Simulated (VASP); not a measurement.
Wanted: the native input for a VASP 6.6.1 run.

| Quantity | Value |
| --- | --- |
| Task | single point |
| Functional | PBE |
| Potentials or basis | VASP PAW PBE potentials, release 64 (Zn, S) |
| Cutoff | 500 eV |
| k mesh | 7 × 7 × 4 |
| Occupations | fermi-dirac, width 0.01 eV |
| Spin | no spin polarisation |
| Dipole correction | no |
| Further INCAR settings | ALGO = Normal; EDIFF = 1e-06; NBANDS = 26 |

The structure of ZnS lies in POSCAR:

```
ZnS
1.0
    3.8109987800      0.0000000000      0.0000000000
   -1.9054993900      3.3004217600      0.0000000000
    0.0000000000      0.0000000000      6.2340000000
Zn S
2 2
Direct
    0.6666666700      0.3333333300      0.0000000000
    0.3333333300      0.6666666700      0.5000000000
    0.6666666700      0.3333333300      0.3750000000
    0.3333333300      0.6666666700      0.8750000000
```

One way to write it, as run:

INCAR

```
SYSTEM = ZnS
ALGO = Normal
EDIFF = 1E-6
ENCUT = 500
GGA = PE
GGA_COMPAT = .False.
ISIF = 2
ISMEAR = -1
LASPH = .True.
LCHARG = .False.
LREAL = .False.
LWAVE = .False.
NBANDS = 26
NELM = 120
PREC = Accurate
SIGMA = 0.01
```

KPOINTS

```
k-points
0
Gamma
  7 7 4
  0 0 0
```

Potentials or basis: VASP PAW PBE potentials, release 64 (Zn, S).

Launch:

```bash
$ cat potpaw_PBE.64/Zn/POTCAR potpaw_PBE.64/S/POTCAR > POTCAR
$ mpirun -np 1 vasp_std > vasp.out
```

It gave:

```json
{"Pressure": "2.3 GPa", "Largest force": "0.007 eV/Å", "Band gap on the k mesh": "2.22 eV"}
```

Run time: 33 s on 1 thread of Intel Xeon 8481C, on a shared host, peak memory 0.2 GiB.
